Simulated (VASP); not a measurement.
Runs of VASP 6.6.1 on Tm. The structure is that of space group Fm-3m (No. 225), or close to it. The cells are those of the table. This isn't the form of Tm at room conditions, which is hcp.

```csv
level,cell,k mesh for the DOS,occupations for the DOS,gap on the mesh (eV),pressure (GPa),moment (μB)
PBE,"a = 3.642 Å, angles 60.0°, 1 atom",-,-,none,0.2,1.01
PBE,"a = 3.673 Å, angles 60.0°, 1 atom",-,-,none,(a),1.01
PBE,"a = 3.673 Å, angles 60.0°, 1 atom",23 × 23 × 23,tetrahedron,-,-,1.01
PBEsol,"a = 3.673 Å, angles 60.0°, 1 atom",-,-,none,-2.1,1.00
```

Alike in all rows: task single point; potentials or basis VASP PAW PBE potentials, release 64 (Tm); spin collinear, ferromagnetic start; k mesh 15 × 15 × 15; cutoff (eV) 520; smearing fermi-dirac 0.05 eV.

Q: Estimate the missing entries.

A: (a) -0.1.

Caveats: the magnetic or orbital state may not be the lowest; spin-orbit coupling is left out, which moves the levels of the heavy elements; semilocal functionals describe open f shells poorly, which spoils levels, moments and volumes; tetrahedron occupations give inexact forces and stress in metals (at least some runs); the PAW data sets were made with another functional, which shifts forces and pressure a little (at least some runs).

A k mesh can miss the band edges, and the runs leave out spin-orbit coupling on Tm.

A gap of «none» marks levels without a gap at the run's occupations.

Cost: 4 timed runs behind this needed 4.7 to 9 min of wall time each, on one MPI rank of AMD EPYC 7R43 (Zen 3) or AMD EPYC 9R45 (Zen 5). For example: PBE single point (2 runs), 4.7 to 9 min each; PBEsol single point, 8.7 min. Launch command: `mpirun -np 1 vasp_std > vasp.out`. This isn't a like-for-like benchmark. The hosts were shared with other jobs, which can slow a run.
